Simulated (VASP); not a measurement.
Input of a VASP 6.6.1 run:

Contents of INCAR:

```
ALGO     = Normal         # electronic algorithm
EDIFF    = 1E-6           # SCF threshold, eV
ENCUT    = 520            # plane-wave cutoff, eV
GGA      = CA             # functional
GGA_COMPAT= False        
ISIF     = 2              # what is computed and relaxed
ISMEAR   = -1             # smearing method
LASPH    = True           # aspherical terms in the spheres
LCHARG   = False          # write CHGCAR
LREAL    = False          # projectors in reciprocal space
LWAVE    = False          # write WAVECAR
NBANDS   = 97             # bands
NELECT   = 164.0        
NELM     = 120            # most SCF steps
PREC     = Accurate       # precision mode
SIGMA    = 0.01           # smearing width, eV
```

Contents of KPOINTS:

```
Automatic mesh
0
Gamma
  1 1 1
  0.25 0.25 0.25
```

Contents of POSCAR:

```
Hf6SiO16
1.0
   -0.8929106200      5.2124939800      5.2775973300
    4.2687115500      0.0000000000      5.2725637200
    5.1616221700      5.2124939800     -0.0050336100
Hf Si O
6 1 16
Direct
    0.4547068600      0.2483682400      0.0348339600
    0.8974473100      0.8062770000      0.4983586400
    0.0311899800      0.7691836000      0.9264827000
    0.0682898300      0.2283240300      0.4803923600
    0.5561913200      0.6949499800      1.0266989100
    1.0032562200      0.2221759300      0.0381459000
    0.4491057700      0.3397113900      0.5227219100
    0.0856923300      0.8576071900      0.6120257700
    0.6813592300      0.3135982900      0.0606560600
    0.1066829100      0.4250254800      0.1149506000
    0.5918646400      1.0498250500      0.5732325900
    0.3621311100      0.6459654000      0.9380480100
    0.9116468400      0.1612686100      0.3503953500
    0.3689932500      0.0930683700      0.3376926100
    0.8806755600      0.5890980600      0.8589699100
    0.3123403800      0.0039586300      0.0478032600
    0.8305964600      0.5391815400      0.5239674200
    0.0652122100      0.1057102700      0.7929083700
    0.5475538200      0.5386949100      0.3295581700
    0.2185529400      0.4437978400      0.4751471000
    0.7014189400      0.9430079400      0.9748309500
    0.4009135400      0.3814923100      0.7400585100
    0.9700112600      0.8705502100      0.1866948600
```

Potentials or basis: VASP PAW LDA potentials, release 64 (Hf_pv, Si, O).

Run with:

```sh
$ cat potpaw_LDA.64/Hf_pv/POTCAR potpaw_LDA.64/Si/POTCAR potpaw_LDA.64/O/POTCAR > POTCAR
$ mpirun -np 1 vasp_std > vasp.out
```

Q: What does it give for the largest force?

A: 0.716 eV/Å.

Forces on the atoms (eV/Å):
```
Hf   0.076 -0.094 -0.122
Hf  -0.124  0.016  0.100
Hf   0.074 -0.018  0.071
Hf  -0.026  0.043  0.074
Hf   0.044  0.141 -0.128
Hf   0.127  0.163 -0.304
Si   0.147  0.007  0.053
O    0.414 -0.175 -0.214
O   -0.092 -0.174  0.101
O   -0.314 -0.036  0.078
O   -0.276  0.064  0.272
O    0.245  0.272 -0.186
O   -0.413  0.171  0.202
O    0.210 -0.658  0.187
O    0.253  0.120 -0.118
O    0.034 -0.013  0.146
O   -0.200  0.441  0.433
O    0.072 -0.162 -0.126
O   -0.394 -0.444 -0.111
O   -0.023  0.000 -0.275
O    0.006 -0.048 -0.098
O    0.035  0.380 -0.163
O    0.124  0.006  0.128
```

Caveat: the k points lie up to 0.55 Å⁻¹ apart; the cell carries a net charge on a neutralising background, which shifts energy and pressure.

The LDA single point behind this (23 atoms in its input) needed 95 s (wall time) on one MPI rank of Intel Xeon 8481C. The host was shared, so the time is rough.
